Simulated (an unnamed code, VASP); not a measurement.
# ZnSe: VASP beside the unnamed code

INCAR

```
  PREC = Accurate
  ENCUT = 520
  EDIFF = 1E-6
  ISMEAR = 0
  SIGMA = 0.05
  LREAL = False
  LASPH = True
  NELM = 60
  ALGO = Normal
  ISIF = 2
  LWAVE = False
  LCHARG = True
  LELF = True
  LVHAR = True
  NBANDS = 26
```

Contents of KPOINTS:

```
Automatic mesh
0
Gamma
  8 8 6
```

Contents of POSCAR:

```
ZnSe
1.0
    3.9198109590      0.0000000000      0.0000000000
    0.0000000000      3.9198109590      0.0000000000
    0.0000000000      0.0000000000      5.1733436024
Zn Se
2 2
Direct
    0.0000000000      0.0000000000      0.0000000000
    0.5000000000      0.5000000000      0.0000000000
    0.0000000000      0.5000000000      0.3361676647
    0.5000000000      0.0000000000      0.6638323353
```

Input for the unnamed code:

```yaml
crystal:
  lattice:
    - [3.919810959, 0.0, 0.0]
    - [0.0, 3.919810959, 0.0]
    - [0.0, 0.0, 5.1733436024]
  atoms:
    - { symbol: Zn, position: [0.0, 0.0, 0.0] }
    - { symbol: Zn, position: [0.5, 0.5, 0.0] }
    - { symbol: Se, position: [0.0, 0.5, 0.3361676647] }
    - { symbol: Se, position: [0.5, 0.0, 0.6638323353] }
basis:
  ecutwfc: 520.0
kpoints:
  mp_grid: { grid: [8, 8, 6] }
hamiltonian:
  xc: lda
scf:
  occupations: { method: gaussian, width: 0.05 }
output:
  forces: true
  stress: true
  eigenvalues: true
```

Alike in both runs: task single point; functional LDA; k mesh 8 × 8 × 6; occupations gaussian, width 0.05 eV; no spin polarisation.

|  | VASP | unnamed code |
| --- | --- | --- |
| version | VASP 6.6.1 | unnamed code |
| potentials or method | VASP PAW LDA potentials, release 64 (Zn, Se) | scalar-relativistic, plane waves, PAW |
| plane-wave cutoff (eV) | 520 | 520 |
| valence electrons in the cell | 36 | 56 |

```tsv
	VASP	unnamed code	unnamed code less VASP
gap on the k mesh at the Fermi level (eV)	0.41	0.39	-0.018
least direct gap on the mesh (eV)	0.41	0.39	-0.018
pressure (GPa)	-5.1	-5.5	-0.34
traceless stress, the component that is largest in VASP (GPa)	-5.94	-5.94	-0.007
rms of the force components (eV/Å)	0.959	0.973	+0.0138
```

LDA's correlation is that of Perdew and Zunger in VASP and of Perdew and Wang (1992) in the unnamed code. Atom by atom the forces differ by 0.014 eV/Å (rms over components). VASP's potentials hold 36 valence electrons a cell and the unnamed code's 56, so a difference there can come from the potentials and not from the codes.

How long it took:

|  | VASP | unnamed code |
| --- | --- | --- |
| wall time | not given | 11 s |
| run on | 1 core | 1 thread |
| processor | AMD EPYC 9R45 (Zen 5) | Intel Xeon Platinum 8259CL (Skylake/Cascade Lake) |
| launch command | `mpirun -np 1 vasp_std > vasp.out` | `dft run input.yaml --threads 1 --pin off --max-ram 2048MiB --backend cpu --events-out ev --progress --plain --runs-dir out` |

Each time is that of a single run on a shared host, so it is rough. A run may also have computed things that aren't shown. The unnamed code was a development build.
